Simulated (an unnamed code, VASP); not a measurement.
**CuRe2 in VASP and in the unnamed code**

Contents of INCAR:

```
SYSTEM = CuRe2
PREC     = Accurate       ! precision mode
ENCUT    = 600            ! plane-wave cutoff, eV
EDIFF    = 1E-7           ! SCF threshold, eV
ISMEAR   = 0              ! smearing method
SIGMA    = 0.1            ! smearing width, eV
LREAL    = .FALSE.        ! projectors in reciprocal space
LASPH    = .TRUE.         ! aspherical terms in the spheres
NELM     = 80             ! most SCF steps
ALGO     = Normal         ! electronic algorithm
ISIF     = 3              ! what is computed and relaxed
LWAVE    = .FALSE.        ! write WAVECAR
LCHARG   = .FALSE.        ! write CHGCAR
GGA      = PE             ! functional
IBRION   = 2              ! ionic algorithm
NSW      = 90             ! ionic steps
EDIFFG   = -0.04          ! ionic threshold
```

The input KPOINTS:

```
Automatic mesh
0
G
  6 6 6
  0 0 0
```

POSCAR

```
CuRe2
1.0
    3.9802724129      0.0000000000      0.0000000000
   -1.9901362065      3.4470170236      0.0000000000
    0.0000000000      0.0000000000      2.7995811229
Cu Re
1 2
Direct
    0.0000000000      0.0000000000      0.0000000000
    0.3333333333      0.6666666667      0.5000000000
    0.6666666667      0.3333333333      0.5000000000
```

Input for the unnamed code:

```yaml
crystal:
  lattice:
    - [3.9802724129, 0.0, 0.0]
    - [-1.9901362065, 3.4470170236, 0.0]
    - [0.0, 0.0, 2.7995811229]
  atoms:
    - { symbol: Cu, position: [0.0, 0.0, 0.0] }
    - { symbol: Re, position: [0.3333333333, 0.6666666667, 0.5] }
    - { symbol: Re, position: [0.6666666667, 0.3333333333, 0.5] }
basis:
  ecutwfc: 420
kpoints:
  mp_grid: { grid: [6, 6, 6] }
hamiltonian:
  xc: pbe
scf:
  occupations: { method: gaussian, width: 0.1 }
  lower_state_search: "off"
output:
  forces: true
  stress: true
  eigenvalues: true
relax:
  adjacent_minimum: "off"
  f_tol: 0.04
  max_steps: 70
  cell: { stress_tol: 0.4 }
```

Alike in both runs: task relaxation of cell and atoms; functional PBE; k mesh 6 × 6 × 6; occupations gaussian, width 0.1 eV; no spin polarisation.

```csv
,VASP,unnamed code
version,VASP 6.6.1,unnamed code
potentials or method,"VASP PAW PBE potentials, release 64 (Cu, Re)","scalar-relativistic, plane waves, PAW"
plane-wave cutoff (eV),600,420
valence electrons in the cell,25,49
```

|  | VASP | unnamed code | unnamed code less VASP |
| --- | --- | --- | --- |
| gap on the k mesh at the Fermi level, each at its own relaxed structure (eV) | none | none | - |
| relaxed volume (Å³/atom) | 14.73 | 14.68 | -0.045 |
| relaxed length of the cell vector where the two differ most in proportion (Å) | 2.721 | 2.666 | -0.0552 |

A gap of «none» marks a metal or a gap that the smearing closes. VASP's potentials hold 25 valence electrons a cell and the unnamed code's 49, so a difference there can come from the potentials and not from the codes.

The k mesh is coarse, so the values compare programs but aren't converged. Spin-orbit coupling is off throughout. Noted on VASP's run: the volume moved by over 15 %.

Run times:

|  | VASP | unnamed code |
| --- | --- | --- |
| wall time | not given | 9.5 s |
| run on | 1 core | 1 thread |
| processor | Intel Xeon Platinum 8488C (Sapphire Rapids) | Intel Xeon 6975P-C (Granite Rapids) |
| launch command | `mpirun -np 1 vasp_std > vasp.out` | `dft run input.yaml --threads 1 --pin off --max-ram 2560MiB --backend cpu --events-out ev --progress --plain --runs-dir out` |

Each run was timed once on a host shared with other jobs, which can slow it. The unnamed code's time covers its whole relaxation, of 9 steps. The unnamed code was a development build.
